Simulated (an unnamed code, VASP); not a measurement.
**CuF in VASP and in the unnamed code**

File POSCAR:

```
CuF
1.0
    2.4710065500      0.0000000000      0.0000000000
    0.0000000000      2.4710065500      0.0000000000
    0.0000000000      0.0000000000      3.4165013900
Cu F
1 1
Direct
    0.0000000000      0.0000000000      0.0000000000
    0.5000000000      0.5000000000      0.5000000000
```

Contents of INCAR.step1:

```
PREC = Accurate
ENCUT = 800
EDIFF = 1E-5
ISMEAR = -1
SIGMA = 0.05
LREAL = False
LASPH = True
NELM = 120
ALGO = Normal
LWAVE = True
LCHARG = False
GGA = PE
NBANDS = 16
GGA_COMPAT = False
IBRION = 2
ISIF = 3
EDIFFG = -0.005
NELMIN = 4
NSW = 100
KPAR = 8
```

File INCAR.step2:

```
PREC = Accurate
ENCUT = 800
EDIFF = 1E-7
ISMEAR = -1
SIGMA = 0.05
LREAL = False
LASPH = True
NELM = 120
ALGO = Normal
ISIF = 3
LWAVE = False
LCHARG = False
GGA = PS
LHFCALC = True
AEXX = 0.25
HFSCREEN = 0.207
PRECFOCK = Normal
IBRION = 2
NSW = 60
EDIFFG = -0.01
ISTART = 1
GGA_COMPAT = False
NELMIN = 4
KPAR = 8
```

File KPOINTS:

```
regular mesh
0
Gamma
  6 6 4
```

The input input:

```
crystal:
  lattice:
    - [2.47100655, 0.0, 0.0]
    - [0.0, 2.47100655, 0.0]
    - [0.0, 0.0, 3.41650139]
  atoms:
    - { symbol: Cu, position: [0.0, 0.0, 0.0] }
    - { symbol: F, position: [0.5, 0.5, 0.5] }
hamiltonian:
  xc:
    exchange: hjs_pbesol
    correlation: pbesol
    exx: { coeff: 0.25, omega: 0.207 }
  pseudopotentials: { kind: paw }
kpoints:
  mp_grid: { grid: [6, 6, 4] }
scf:
  occupations: { method: fermi_dirac, width: 0.05 }
output:
  forces: true
  stress: true
  eigenvalues: true
relax:
  f_tol: 0.01
  max_steps: 40
  cell: { stress_tol: 0.05 }
```

Alike in both runs: task relaxation of cell and atoms; functional PBEsol-based screened hybrid with a share of 0.25 of exact exchange and HFSCREEN = 0.207; k mesh 6 × 6 × 4; occupations fermi-dirac, width 0.05 eV; no spin polarisation.

|  | VASP | unnamed code |
| --- | --- | --- |
| version | VASP 6.6.1 | unnamed code |
| potentials or method | VASP PAW PBE potentials, release 64 (Cu, F) | unnamed-code PAW |
| plane-wave cutoff (eV) | 800 | 420 |
| valence electrons in the cell | 18 | 26 |

The unnamed code gave:

- gap on the k mesh at the Fermi level, each at its own relaxed structure (eV): none
- relaxed volume (Å³/atom): 10.00
- relaxed length of the cell vector where the two differ most in proportion (Å): 2.717

Q: Which values does VASP return?

A: gap on the k mesh at the Fermi level, each at its own relaxed structure (eV): none; relaxed volume (Å³/atom): 10.02; relaxed length of the cell vector where the two differ most in proportion (Å): 2.727.

VASP's potentials were made for PBE, not for PBEsol-based screened hybrid. A gap of «none» marks a metal or a gap that the smearing closes. VASP's potentials hold 18 valence electrons a cell and the unnamed code's 26, so a difference there can come from the potentials and not from the codes.

The k mesh is coarse, so the values compare programs but aren't converged. Noted on the unnamed code's run: the plane-wave basis is chosen anew once the cell has moved, so the energies of steps on either side of that aren't comparable.

How long it took:

- unnamed code: 141 s of wall time on 1 NVIDIA H100 GPU, with 2 threads of an AMD EPYC 7R13 (Zen 3).

Each time is that of a single run on a shared host, so it is rough. The unnamed code's time covers its whole relaxation, of 13 steps. The unnamed code was a development build. These times show the scale of the cost.
